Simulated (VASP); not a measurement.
# Mn (Im-3m) in VASP: further runs, part 2 of 2

VASP 6.6.1. Earlier steps stand in the parts before.

### Step 3. Electric field gradients, PBE, collinear spin, ferromagnetic start (11.48 Å³/atom)

INCAR

```
ALGO = Normal
EDIFF = 1E-8
ENCUT = 520
GGA = PE
ISIF = 2
ISMEAR = -1
ISPIN = 2
LASPH = True
LCHARG = False
LEFG = True
LMAXMIX = 4
LORBIT = 11
LREAL = False
LWAVE = False
MAGMOM = 4
NBANDS = 16
NELM = 150
PREC = Accurate
SIGMA = 0.03
```

KPOINTS

```
k-points
0
Gamma
  20 20 20
```

POSCAR

```
Mn
1.0
   -1.4211204114      1.4211204114      1.4211204114
    1.4211204114     -1.4211204114      1.4211204114
    1.4211204114      1.4211204114     -1.4211204114
Mn
1
Direct
    0.0000000000      0.0000000000      0.0000000000
```

Potentials or basis: VASP PAW PBE potentials, release 64 (Mn_pv).

The run is started by

```bash
$ cat potpaw_PBE.64/Mn_pv/POTCAR > POTCAR
$ mpirun -np 1 vasp_std > vasp.out
```

OUTCAR:

```text
EDIFF = 1E-8
   ENCUT = 520
   GGA = PE
   ISIF = 2
   ISMEAR = -1
   ISPIN = 2
   LASPH = True
   LORBIT = 11
   LREAL = False
   NELM = 150
   PREC = Accurate

 ion  position               nearest neighbor table
   1  0.000  0.000  0.000-

  LATTYP: Found a body centered cubic cell.
 ALAT       =     2.8422408228

  Lattice vectors:

 A1 = (  -1.4211204114,   1.4211204114,   1.4211204114)
 A2 = (   1.4211204114,  -1.4211204114,   1.4211204114)
[... 1142 lines left out ...]

  energy  without entropy=       -8.8294237231  energy(sigma->0) =       -8.83277210

 Electric field gradients (V/A^2)
---------------------------------------------------------------------
 ion       V_xx      V_yy      V_zz      V_xy      V_xz      V_yz
---------------------------------------------------------------------
   1       0.000    -0.000    -0.000    -0.005    -0.005    -0.005
---------------------------------------------------------------------

 Electric field gradients after diagonalization (V/A^2)
 (convention: |V_zz| > |V_xx| > |V_yy|)
----------------------------------------------------------------------
 ion       V_xx      V_yy      V_zz     asymmetry (V_yy - V_xx)/ V_zz
----------------------------------------------------------------------
   1       0.005     0.005    -0.010       0.000
----------------------------------------------------------------------

           NMR quadrupolar parameters

 Cq : quadrupolar parameter    Cq=e*Q*V_zz/h
 eta: asymmetry parameters     (V_yy - V_xx)/ V_zz
 Q  : nuclear electric quadrupole moment in mb (millibarn)
----------------------------------------------------------------------
 ion       Cq(MHz)       eta       Q (mb)
----------------------------------------------------------------------
   1      -0.000       0.000       1.000
----------------------------------------------------------------------

 total charge

# of ion       s       p       d       tot
------------------------------------------
    1        0.393   6.366   5.095  11.853

 magnetization (x)

# of ion       s       p       d       tot
------------------------------------------
    1       -0.005  -0.016   0.987   0.967
```

OSZICAR:

```text
N       E                     dE             d eps       ncg     rms          rms(c)
DAV:   1     0.841281834076E+02    0.84128E+02   -0.69576E+03 16832   0.104E+03
DAV:   2    -0.706429075756E+01   -0.91192E+02   -0.86364E+02 17848   0.269E+02
DAV:   3    -0.895609010816E+01   -0.18918E+01   -0.18866E+01 19696   0.413E+01
DAV:   4    -0.896273752619E+01   -0.66474E-02   -0.66471E-02 19944   0.242E+00
DAV:   5    -0.896278056686E+01   -0.43041E-04   -0.43041E-04 19608   0.176E-01    0.174E+01
DAV:   6    -0.876779919053E+01    0.19498E+00   -0.21676E+00 20392   0.274E+01    0.354E+00
DAV:   7    -0.882809790676E+01   -0.60299E-01   -0.14446E-01 17328   0.351E+00    0.222E+00
DAV:   8    -0.883959083553E+01   -0.11493E-01   -0.55613E-03 19640   0.110E+00    0.774E-01
DAV:   9    -0.883558920632E+01    0.40016E-02   -0.18234E-03 20608   0.617E-01    0.329E-01
DAV:  10    -0.883605557830E+01   -0.46637E-03   -0.79868E-04 18808   0.360E-01    0.778E-02
DAV:  11    -0.883611694244E+01   -0.61364E-04   -0.49865E-05 18376   0.637E-02    0.250E-02
DAV:  12    -0.883612158127E+01   -0.46388E-05   -0.70584E-06 18136   0.186E-02    0.131E-02
DAV:  13    -0.883611936072E+01    0.22205E-05   -0.21223E-06 20536   0.154E-02    0.739E-03
DAV:  14    -0.883612055701E+01   -0.11963E-05   -0.69280E-07 18168   0.832E-03    0.109E-03
DAV:  15    -0.883612049830E+01    0.58712E-07   -0.13501E-08 18256   0.110E-03    0.364E-04
DAV:  16    -0.883612047465E+01    0.23648E-07   -0.58266E-10  8648   0.280E-04    0.228E-04
DAV:  17    -0.883612046873E+01    0.59249E-08   -0.54556E-10  8368   0.313E-04
   1 F= -.88361205E+01 E0= -.88327721E+01  d E =-.669675E-02  mag=     0.9638
```

stdout:

```text
POSCAR found type information on POSCAR Mn
 POSCAR found :  1 types and       1 ions
 scaLAPACK will be used
 LDA part: xc-table for (Slater+PW92), standard interpolation
 POSCAR, INCAR and KPOINTS ok, starting setup
 FFT: planning ... GRIDC
 FFT: planning ... GRID_SOFT
 FFT: planning ... GRID
 WAVECAR not read
 entering main loop
ion   1
```

Wall time 40 s (1 thread of Intel Xeon 6975P-C (Granite Rapids), shared host); peak memory 0.18 GiB.

What came out:

- Free energy: -8.8361 eV
- Pressure: -10.7 GPa
- Band gap on the k mesh: zero (filled and empty bands overlap)
- Net moment: 0.96 μB per cell
- Site moments: Mn +0.97 μB
- Largest electric field gradient by atom: under 0.05 V/Å² on every atom
- Valence electrons inside the program's atomic spheres: Mn 11.85

Levels at points of the mesh, in eV from the Fermi level:
Spin up:
| k point | band 5 | band 6 | band 7 | band 8 | band 9 | band 10 |
| --- | --- | --- | --- | --- | --- | --- |
| (0.00, 0.00, 0.00) | -1.68 | -1.68 | -1.68 | -0.10 | -0.10 | 23.32 |
| (0.50, 0.00, 0.00) | -2.97 | -0.06 | 0.16 | 0.65 | 1.47 | 8.45 |
| (0.50, 0.50, 0.50) | -4.61 | 1.15 | 1.15 | 1.15 | 10.11 | 10.11 |
Spin down:
| k point | band 2 | band 3 | band 4 | band 5 | band 6 | band 7 | band 8 | band 9 | band 10 | band 11 |
| --- | --- | --- | --- | --- | --- | --- | --- | --- | --- | --- |
| (0.00, 0.00, 0.00) | -47.26 | -47.26 | -8.14 | -0.88 | -0.88 | -0.88 | 1.12 | 1.12 | 23.27 | 23.27 |
| (0.50, 0.00, 0.00) | -47.46 | -47.26 | -4.17 | -2.26 | 0.75 | 1.04 | 1.40 | 2.40 | 9.06 | 17.62 |
| (0.50, 0.50, 0.50) | -47.70 | -47.70 | -3.81 | -3.81 | 2.06 | 2.06 | 2.06 | 10.27 | 10.27 | 10.27 |

Caveat: the cell stands under tension.

### Step 4. Single point, PBE, collinear spin, ferromagnetic start

This run uses another cell than the first one, of 10.93 Å³/atom.

POSCAR

```
Mn
1.0
   -1.3981951056      1.3981951056      1.3981951056
    1.3981951056     -1.3981951056      1.3981951056
    1.3981951056      1.3981951056     -1.3981951056
Mn
1
Direct
    0.0000000000      0.0000000000      0.0000000000
```

INCAR.step1

```
PREC = Accurate ; ENCUT = 520
EDIFF = 1E-7 ; ISMEAR = -1
SIGMA = 0.03 ; LREAL = F
LASPH = T ; NELM = 150
ALGO = Normal ; ISIF = 2
LWAVE = F ; LCHARG = T
ISPIN = 2 ; MAGMOM = 4
LMAXMIX = 4 ; GGA = PE
NBANDS = 16
```

KPOINTS.step1

```
regular mesh
0
Gamma
  20 20 20
```

INCAR.step2

```
PREC = Accurate ; ENCUT = 520
EDIFF = 1E-7 ; ISMEAR = -5
SIGMA = 0.03 ; LREAL = F
LASPH = T ; NELM = 150
ALGO = Normal ; ISIF = 2
LWAVE = F ; LCHARG = F
ISPIN = 2 ; MAGMOM = 4
LORBIT = 11 ; LMAXMIX = 4
GGA = PE ; NEDOS = 1001
ICHARG = 11
```

KPOINTS.step2

```
regular mesh
0
Gamma
  30 30 30
```

Potentials or basis: VASP PAW PBE potentials, release 64 (Mn_pv).

The run is started by

```bash
$ cat potpaw_PBE.64/Mn_pv/POTCAR > POTCAR
$ cp INCAR.step1 INCAR
$ cp KPOINTS.step1 KPOINTS
$ mpirun -np 1 vasp_std > vasp.out
$ cp INCAR.step2 INCAR
$ cp KPOINTS.step2 KPOINTS
$ mpirun -np 1 vasp_std > vasp.out
```

OUTCAR:

```text
PREC = Accurate
   ENCUT = 520
   EDIFF = 1E-7
   ISMEAR = -5
   LREAL = F
   LASPH = T
   NELM = 150
   ISIF = 2
   ISPIN = 2
   LORBIT = 11
   GGA = PE
   ICHARG = 11

 ion  position               nearest neighbor table
   1  0.000  0.000  0.000-

  LATTYP: Found a body centered cubic cell.
 ALAT       =     2.7963902112

  Lattice vectors:

 A1 = (  -1.3981951056,   1.3981951056,   1.3981951056)
 A2 = (   1.3981951056,  -1.3981951056,   1.3981951056)
 A3 = (   1.3981951056,   1.3981951056,  -1.3981951056)

Analysis of symmetry for initial positions (statically):
=====================================================================
 Subroutine PRICEL returns:
 Original cell was already a primitive cell.

 Routine SETGRP: Setting up the symmetry group for a
 body centered cubic supercell.

 Subroutine GETGRP returns: Found 48 space group operations
 (whereof 48 operations were pure point group operations)
 out of a pool of 48 trial point group operations.

The static configuration has the point symmetry O_h .

Analysis of symmetry for dynamics (positions and initial velocities):
=====================================================================
 Subroutine PRICEL returns:
 Original cell was already a primitive cell.

 Routine SETGRP: Setting up the symmetry group for a
 body centered cubic supercell.

 Subroutine GETGRP returns: Found 48 space group operations
 (whereof 48 operations were pure point group operations)
 out of a pool of 48 trial point group operations.

The dynamic configuration has the point symmetry O_h .

Analysis of structural, dynamic, and magnetic symmetry:
=====================================================================
 Subroutine PRICEL returns:
 Original cell was already a primitive cell.

 Routine SETGRP: Setting up the symmetry group for a
 body centered cubic supercell.

 Subroutine GETGRP returns: Found 48 space group operations
 (whereof 48 operations were pure point group operations)
 out of a pool of 48 trial point group operations.

The overall configuration has the point symmetry O_h .

 Subroutine INISYM returns: Found 48 space group operations
[... 159 lines left out ...]
      5       8.7221      1.00000
      6       8.7221      1.00000
      7       8.7221      1.00000
      8      10.4520      1.00000
      9      10.4520      1.00000
     10      34.1924      0.00000
     11      34.1924      0.00000
     12      34.1924      0.00000
[... 333 lines left out ...]
      1     -38.2720      1.00000
      2     -37.9751      1.00000
      3     -37.8404      1.00000
      4       4.7931      1.00000
      5       7.8539      1.00000
      6       8.5126      1.00000
      7      10.2258      1.00000
      8      10.5968      0.13235
      9      10.6441      0.00000
     10      25.8465      0.00000
     11      30.5659      0.00000
     12      34.6505      0.00000

 [... further k-points ...]

 spin component 2

 k-point     1 :       0.0000    0.0000    0.0000
  band No.  band energies     occupation
      1     -36.8485      1.00000
      2     -36.8485      1.00000
      3     -36.8485      1.00000
      4       2.0910      1.00000
      5       9.4450      1.00000
      6       9.4450      1.00000
      7       9.4450      1.00000
      8      11.5334      0.00000
      9      11.5334      0.00000
     10      34.1588      0.00000
     11      34.1588      0.00000
     12      34.1589      0.00000
[... 333 lines left out ...]
      1     -37.3012      1.00000
      2     -36.9924      1.00000
      3     -36.8536      1.00000
      4       5.0031      1.00000
      5       8.5236      1.00000
      6       9.1195      1.00000
      7      11.2089      0.00000
      8      11.4177      0.00000
      9      11.6882      0.00000
     10      26.1785      0.00000
     11      30.6702      0.00000
     12      34.8690      0.00000

 [... further k-points ...]

------------------------ aborting loop because EDIFF is reached ----------------------------------------

  FORCE on cell =-STRESS in cart. coord.  units (eV):
  Direction    XX          YY          ZZ          XY          YZ          ZX
  --------------------------------------------------------------------------------------
  -------------------------------------------------------------------------------------
  Total       -0.0031163     -0.0031163     -0.0031163     -0.0000000      0.0000000     -0.0000000
  in kB       -0.4566568     -0.4566568     -0.4566568     -0.0000000      0.0000000     -0.0000000
  external PRESSURE =      -0.4566568 kB  Pullay stress =       0.0000000 kB

 VOLUME and BASIS-vectors are now :
 -----------------------------------------------------------------------------
  energy-cutoff  :      520.00
  volume of cell :       10.93
      direct lattice vectors                 reciprocal lattice vectors
    -1.398195106  1.398195106  1.398195106     0.000000000  0.357603884  0.357603884
     1.398195106 -1.398195106  1.398195106     0.357603884  0.000000000  0.357603884
     1.398195106  1.398195106 -1.398195106     0.357603884  0.357603884  0.000000000

 POSITION                                       TOTAL-FORCE (eV/Angst)
 -----------------------------------------------------------------------------------
      0.00000      0.00000      0.00000         0.000000     -0.000000     -0.000000
 -----------------------------------------------------------------------------------
    total drift:                                0.000000     -0.000000      0.000000

  FREE ENERGIE OF THE ION-ELECTRON SYSTEM (eV)
  ---------------------------------------------------
  free  energy   TOTEN  =        -8.8521672505 eV

  energy  without entropy=       -8.8521672505  energy(sigma->0) =       -8.85216725

 total charge

# of ion       s       p       d       tot
------------------------------------------
    1        0.411   6.398   5.134  11.943

 magnetization (x)

# of ion       s       p       d       tot
------------------------------------------
    1       -0.004  -0.014   0.887   0.869
```

OUTCAR.step1:

```text
PREC = Accurate
   ENCUT = 520
   EDIFF = 1E-7
   ISMEAR = -1
   LREAL = F
[... 1148 lines left out ...]

 POSITION                                       TOTAL-FORCE (eV/Angst)
 -----------------------------------------------------------------------------------
      0.00000      0.00000      0.00000         0.000000      0.000000      0.000000
 -----------------------------------------------------------------------------------
    total drift:                                0.000000      0.000000      0.000000

  FREE ENERGIE OF THE ION-ELECTRON SYSTEM (eV)
  ---------------------------------------------------
  free  energy   TOTEN  =        -8.8548231944 eV

  energy  without entropy=       -8.8484681327  energy(sigma->0) =       -8.85164566
```

Wall time 90 s (1 thread of Intel Xeon 6975P-C (Granite Rapids), shared host); peak memory 0.39 GiB.

What came out:

```
Net moment                                            : 0.87 μB per cell
Site moments                                          : Mn +0.87 μB
Valence electrons inside the program's atomic spheres : Mn 11.94
```
